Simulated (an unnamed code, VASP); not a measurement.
# Two plane-wave programs on Pt

```
Pt
1.0
     0.29774    2.19339    2.19339
     2.19339    0.29774    2.19339
     2.19339    2.19339    0.29774
Pt
1
Direct
  0.00000 0.00000 0.00000
```

Change from the starting cell: equal engineering shear yz, xz and xy +0.1500, equal normal strain along x, y and z +0.0300.

Alike in both runs: task single point; functional PBE; k mesh 20 × 20 × 20; occupations gaussian, width 0.15 eV; no spin polarisation.

|  | VASP | unnamed code |
| --- | --- | --- |
| version | VASP 6.6.1 | unnamed code |
| potentials or method | VASP PAW PBE potentials, release 64 (Pt) | scalar-relativistic, plane waves, PAW |
| plane-wave cutoff (eV) | 520 | 420 |
| valence electrons in the cell | 10 | 18 |

|  | VASP | unnamed code | unnamed code less VASP |
| --- | --- | --- | --- |
| gap on the k mesh at the Fermi level (eV) | none | none | - |
| pressure (GPa) | -4.2 | -3.8 | +0.41 |
| traceless stress, the component that is largest in VASP (GPa) | -8.14 | -8.16 | -0.023 |

A gap of «none» marks a metal or a gap that the smearing closes. VASP's potentials hold 10 valence electrons a cell and the unnamed code's 18, so a difference there can come from the potentials and not from the codes.

Neither program's run includes spin-orbit coupling.

Cost of the runs:

|  | VASP | unnamed code |
| --- | --- | --- |
| wall time | not given | 28 s |
| run on | 1 core | 1 thread |
| processor | Intel Xeon Platinum 8259CL (Skylake/Cascade Lake) | Arm Neoverse N1 |
| launch command | `mpirun -np 1 vasp_std > vasp.out` | `dft run input.yaml --threads 1 --pin off --max-ram 2048MiB --backend cpu --events-out ev --progress --plain --runs-dir out` |

Each run was timed once on a shared host, so it is rough. A time includes anything else that the run computed. The unnamed code was a development build. These times show the scale of the cost.
